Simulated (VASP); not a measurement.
# Sr2CoHgO6 (I4/m) in VASP: single point with PBE

Aim: the single point of Sr2CoHgO6 with PBE.

Everything below comes from runs of VASP 6.6.1. Logs are shortened: lines on timing, memory, paths and dates and some standing lists are left out, and cuts for length are marked.

### 1 The cell of the first run

The structure is tetragonal, space group I4/m (No. 87). The conventional cell has a = 5.629 Å, b = 5.629 Å, c = 8.078 Å, α = 90.00°, β = 90.00°, γ = 90.00°. Hg (site symmetry 4/m) has 6 O at 1.94 to 1.96 Å within 2.6 Å. O (site symmetry 4) has 1 Hg at 1.96 Å and 1 Co at 2.08 Å within 2.6 Å. O (site symmetry m) has 1 Hg at 1.94 Å and 1 Co at 2.08 Å and 2 Sr at 2.65 Å and 4 O at 2.75 to 2.76 Å within 2.8 Å. Within 3.5 Å of Sr (site symmetry -4) lie 12 O at 2.65 to 3.04 Å and 4 Hg at 3.46 Å and 4 Co at 3.46 Å. Within 2.7 Å of Co (site symmetry 4/m) lie 6 O at 2.08 Å.

### 2 Single point, PBE

INCAR

```
SYSTEM = Sr2CoHgO6
PREC = Accurate
ENCUT = 520
EDIFF = 1E-7
ISMEAR = -1
SIGMA = 0.1
LREAL = .FALSE.
LASPH = .TRUE.
NELM = 100
ALGO = Normal
ISIF = 2
LWAVE = .FALSE.
LCHARG = .FALSE.
GGA = PE
NBANDS = 50
```

KPOINTS

```
Automatic mesh
0
G
  5 5 5
  0 0 0
```

POSCAR

```
Sr2CoHgO6
1.0
    0.0000000000      5.6289700000      0.0000000000
    5.6289700000      0.0000000000      0.0000000000
    2.8144850000      2.8144850000     -4.0388630000
Hg O Sr Co
1 6 2 1
Direct
    0.5000000000      0.5000000000      0.0000000000
    0.2570000000      0.2570000000      0.4860000000
    0.7430000000      0.7430000000      0.5140000000
    0.2238000000      0.2934000000      0.0000000000
    0.2934000000      0.7762000000      0.0000000000
    0.7762000000      0.7066000000      0.0000000000
    0.7066000000      0.2238000000      0.0000000000
    0.7500000000      0.2500000000      0.5000000000
    0.2500000000      0.7500000000      0.5000000000
    0.0000000000      0.0000000000      0.0000000000
```

Potentials or basis: VASP PAW PBE potentials, release 64 (Hg, O, Sr_sv, Co).

On the command line:

```console
> cat potpaw_PBE.64/Hg/POTCAR potpaw_PBE.64/O/POTCAR potpaw_PBE.64/Sr_sv/POTCAR potpaw_PBE.64/Co/POTCAR > POTCAR
> mpirun -np 1 vasp_std > vasp.out
```

OUTCAR:

```text
SYSTEM = Sr2CoHgO6
   PREC = Accurate
   ENCUT = 520
   EDIFF = 1E-7
   ISMEAR = -1
   LREAL = .FALSE.
   LASPH = .TRUE.
   NELM = 100
   ISIF = 2
   GGA = PE

 ion  position               nearest neighbor table
   1  0.500  0.500  0.000-   4 1.94   5 1.94   6 1.94   7 1.94   2 1.96   3 1.96   9 3.46   8 3.46
                             8 3.46   9 3.46   8 3.46   9 3.46   9 3.46   8 3.46
   2  0.257  0.257  0.486-   1 1.96  10 2.08   9 2.82   8 2.82   8 2.82   9 2.82
   3  0.743  0.743  0.514-   1 1.96  10 2.08   9 2.82   8 2.82   9 2.82   8 2.82
   4  0.224  0.293  0.000-   1 1.94  10 2.08   8 2.65   9 2.65   9 3.04   8 3.04
   5  0.293  0.776  0.000-   1 1.94  10 2.08   9 2.65   8 2.65   9 3.04   8 3.04
   6  0.776  0.707  0.000-   1 1.94  10 2.08   9 2.65   8 2.65   8 3.04   9 3.04
   7  0.707  0.224  0.000-   1 1.94  10 2.08   9 2.65   8 2.65   8 3.04   9 3.04
   8  0.750  0.250  0.500-   4 2.65   7 2.65   5 2.65   6 2.65   2 2.82   3 2.82   3 2.82   2 2.82
                             6 3.04   5 3.04   7 3.04   4 3.04   1 3.46   1 3.46  10 3.46   1 3.46
   9  0.250  0.750  0.500-   6 2.65   4 2.65   5 2.65   7 2.65   2 2.82   3 2.82   3 2.82   2 2.82
                             4 3.04   5 3.04   7 3.04   6 3.04   1 3.46   1 3.46   1 3.46  10 3.46
  10  0.000  0.000  0.000-   3 2.08   2 2.08   5 2.08   6 2.08   7 2.08   4 2.08   8 3.46   8 3.46
                             9 3.46   9 3.46   8 3.46   9 3.46   8 3.46   9 3.46

  LATTYP: Found a body centered tetragonal cell.
 ALAT       =     5.6289700000
 C/A-ratio  =     1.4350273674

  Lattice vectors:

 A1 = (  -2.8144850000,   2.8144850000,   4.0388630000)
 A2 = (   2.8144850000,  -2.8144850000,   4.0388630000)
 A3 = (   2.8144850000,   2.8144850000,  -4.0388630000)

Analysis of symmetry for initial positions (statically):
=====================================================================
 Subroutine PRICEL returns:
 Original cell was already a primitive cell.

 Routine SETGRP: Setting up the symmetry group for a
 body centered tetragonal supercell.

 Subroutine GETGRP returns: Found  8 space group operations
 (whereof  8 operations were pure point group operations)
 out of a pool of 16 trial point group operations.

The static configuration has the point symmetry C_4h.

Analysis of symmetry for dynamics (positions and initial velocities):
=====================================================================
 Subroutine PRICEL returns:
 Original cell was already a primitive cell.

 Routine SETGRP: Setting up the symmetry group for a
 body centered tetragonal supercell.

 Subroutine GETGRP returns: Found  8 space group operations
 (whereof  8 operations were pure point group operations)
[... 126 lines left out ...]
   NUPDOWN=      -1.0000    fix difference up-down
   EMIN   =  10.00;   EMAX   =-10.00  energy-range for DOS
   EFERMI =   0.00;   METHOD = LEGACY
   ISMEAR =    -1;   SIGMA  =   0.10  broadening in eV -4-tet -1-fermi 0-gaus
   EFERMI_NEDOS =   21; number of points for ismear=-14 and -15
   IALGO  =     38    algorithm
   IMIX   =      4    mixing-type and parameters
     AMIX     =   0.40;   BMIX     =  1.00
     AMIX_MAG =   1.60;   BMIX_MAG =  1.00
  volume/ion in A,a.u.               =      12.80        86.36
  Fermi-wavevector in a.u.,A,eV,Ry     =   1.382079  2.611750 25.989050  1.910141
  Thomas-Fermi vector in A             =   2.506803
   LORBIT       =      0    0 simple, 1 ext, 2 COOP (PROOUT), +10 PAW based schemes
   GGA     = PE    functional components
   LHFCALC =     F    Hartree Fock is set to
   AEXX    =    0.0000 exact exchange contribution
   IVDW    =     0    specifies the selected vdW correction
   LEPSILON=     F    determine dielectric tensor
   LRPA    =     F    only Hartree local field effects (RPA)
 non-spin polarized calculation
  energy-cutoff  :      520.00
  volume of cell :      127.97
 maximum number of plane-waves:      3479
 NGX is ok and might be reduce to    42
   NGX = 21   NGY = 21   NGZ = 21

 number of electron      76.9999998 magnetization

 Free energy of the ion-electron system (eV)
  ---------------------------------------------------
  ext. energy  EPLUGINS =         0.00000000
  ---------------------------------------------------
  free energy    TOTEN  =       -50.42928756 eV

  energy without entropy =      -50.12702870  energy(sigma->0) =      -50.27815813

 E-fermi :   3.1046     XC(G=0): -10.9903

 val. band max:        3.0612654857   @ k =  -0.4000   0.0000   0.2000
 cond. band min:       3.1097245487   @ k =  -0.2000   0.0000   0.4000
 fundamental gap:      0.0484590630
 Fermi energy:         3.1045765004

 k-point     1 :       0.0000    0.0000    0.0000
  band No.  band energies     occupation
      1     -29.8812      2.00000
      2     -29.8356      2.00000
      3     -15.3420      2.00000
      4     -14.5176      2.00000
      5     -14.2550      2.00000
      6     -14.0105      2.00000
[... 1102 lines left out ...]
     49      11.6537      0.00000
     50      11.7560      0.00000

------------------------ aborting loop because EDIFF is reached ----------------------------------------

  FORCE on cell =-STRESS in cart. coord.  units (eV):
  Direction    XX          YY          ZZ          XY          YZ          ZX
  --------------------------------------------------------------------------------------
  -------------------------------------------------------------------------------------
  Total        7.2680269      7.2680269      7.6695736     -0.0000019     -0.0000000      0.0000000
  in kB       90.9934476     90.9934476     96.0206874     -0.0000241     -0.0000000      0.0000000
  external PRESSURE =      92.6691942 kB  Pullay stress =       0.0000000 kB

 VOLUME and BASIS-vectors are now :
 -----------------------------------------------------------------------------
  energy-cutoff  :      520.00
  volume of cell :      127.97
      direct lattice vectors                 reciprocal lattice vectors
     0.000000000  5.628970000  0.000000000     0.000000000  0.177652395  0.123797217
     5.628970000  0.000000000  0.000000000     0.177652395  0.000000000  0.123797217
     2.814485000  2.814485000 -4.038863000     0.000000000  0.000000000 -0.247594434

 POSITION                                       TOTAL-FORCE (eV/Angst)
 -----------------------------------------------------------------------------------
      2.81448      2.81448      0.00000        -0.000000      0.000000      0.000000
      2.81448      2.81448     -1.96289        -0.000000     -0.000000     -4.291753
      5.62897      5.62897     -2.07598         0.000000      0.000000      4.291753
      1.65154      1.25976      0.00000        -2.760598     -3.548607      0.000000
      4.36921      1.65154      0.00000         3.548607     -2.760598     -0.000000
      3.97743      4.36921      0.00000         2.760598      3.548607     -0.000000
      1.25976      3.97743      0.00000        -3.548607      2.760598      0.000000
      2.81448      5.62897     -2.01943        -0.000000      0.000000      0.000000
      5.62897      2.81448     -2.01943        -0.000000      0.000000     -0.000000
      0.00000      0.00000      0.00000        -0.000000      0.000000      0.000000
 -----------------------------------------------------------------------------------
    total drift:                               -0.000000     -0.000000      0.000000

  FREE ENERGIE OF THE ION-ELECTRON SYSTEM (eV)
  ---------------------------------------------------
  free  energy   TOTEN  =       -50.4292875638 eV

  energy  without entropy=      -50.1270287004  energy(sigma->0) =      -50.27815813
```

OSZICAR:

```text
N       E                     dE             d eps       ncg     rms          rms(c)
DAV:   1     0.762978895872E+03    0.76298E+03   -0.37853E+04  2100   0.157E+03
DAV:   2     0.176009275596E+02   -0.74538E+03   -0.69209E+03  2278   0.419E+02
DAV:   3    -0.654321143427E+02   -0.83033E+02   -0.80821E+02  2520   0.147E+02
DAV:   4    -0.697060408524E+02   -0.42739E+01   -0.42417E+01  3022   0.299E+01
[... 19 lines left out ...]
DAV:  24    -0.504292883623E+02    0.71052E-06   -0.19435E-06  2880   0.747E-03    0.804E-03
DAV:  25    -0.504292878580E+02    0.50429E-06   -0.11036E-06  2816   0.590E-03    0.845E-03
DAV:  26    -0.504292876814E+02    0.17657E-06   -0.26799E-07  1616   0.469E-03    0.759E-03
DAV:  27    -0.504292875748E+02    0.10661E-06   -0.11216E-07  1232   0.261E-03    0.123E-03
DAV:  28    -0.504292875638E+02    0.10976E-07   -0.43733E-08  1200   0.122E-03
   1 F= -.50429288E+02 E0= -.50278158E+02  d E =-.302259E+00
```

stdout:

```text
POSCAR found type information on POSCAR HgO SrCo
 POSCAR found :  4 types and      10 ions
 scaLAPACK will be used
 LDA part: xc-table for (Slater+PW92), standard interpolation
 POSCAR, INCAR and KPOINTS ok, starting setup
 FFT: planning ... GRIDC
 FFT: planning ... GRID_SOFT
 FFT: planning ... GRID
 WAVECAR not read
 entering main loop
```

It took 5.4 min on 1 thread of AMD EPYC 7R13 (Zen 3), shared host; peak memory 0.31 GiB.

Results:

* Free energy: -50.4293 eV
* Pressure: 9.3 GPa
* Largest force: 4.496 eV/Å
* Band gap on the k mesh: zero (an odd number of electrons rules out a gap without spin polarisation)

Forces in eV/Å, atoms in the order of the input:
```
Hg   0.000  0.000  0.000
O    0.000  0.000 -4.292
O    0.000  0.000  4.292
O   -2.761 -3.549  0.000
O    3.549 -2.761  0.000
O    2.761  3.549  0.000
O   -3.549  2.761  0.000
Sr   0.000  0.000  0.000
Sr   0.000  0.000  0.000
Co   0.000  0.000  0.000
```

Stress tensor (GPa, compression positive):
```
9.10 0.00 0.00
0.00 9.10 0.00
0.00 0.00 9.60
```

Caveat: the cell stands under pressure; spin-orbit coupling is left out, which moves the levels of the heavy elements; an odd number of electrons without spin polarisation forces a metal; a magnetic or distorted state may lie lower; the run has no spin polarisation; semilocal functionals often make such compounds metallic where correlation or magnetic order opens a gap, which also shifts bond lengths. Spin polarisation is off, so any magnetic state and its effect on volume and gap are missing.

The gap in the log of VASP goes by the Fermi energy; the results here count the filled bands.